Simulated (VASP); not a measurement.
## Rb: single point with LDA

Crystal: Rb.

```xyz
2
Lattice="0.0000 3.8943 3.8943 3.8943 0.0000 3.8943 3.8943 3.8943 0.0000" Properties=species:S:1:pos:R:3 pbc="T T T"
Rb   -0.9736   -0.9736   -0.9736
Rb    0.9736    0.9736    0.9736
```

This isn't the form of Rb at room conditions, which is bcc.

```
Program             : VASP 6.6.1
Task                : single point
Functional          : LDA
Potentials or basis : VASP PAW LDA potentials, release 64 (Rb_sv)
Cutoff              : 500 eV
k mesh              : 8 × 8 × 8
Occupations         : fermi-dirac, width 0.1 eV
Spin                : no spin polarisation
```

| Quantity | Value |
| --- | --- |
| Pressure | 2.3 GPa |
| Band gap on the k mesh | zero (bands 9 and 10 overlap by 0.23 eV) |

Levels at points of the mesh, in eV from the Fermi level:
```
           k point  band 6  band 7  band 8  band 9  band 10  band 11  band 12  band 13
(0.00, 0.00, 0.00)  -13.30  -13.30  -13.30   -2.47     1.92     1.92     2.54     2.54
(0.50, 0.00, 0.00)  -13.28  -13.19  -13.19   -0.49    -0.10     1.53     1.53     2.84
(0.50, 0.50, 0.00)  -13.67  -13.08  -13.08    0.01     0.01     1.50     1.50     2.85
```

It took 48 s on 1 thread of Intel Xeon 8481C, with other jobs on the host, peak memory 0.21 GiB.
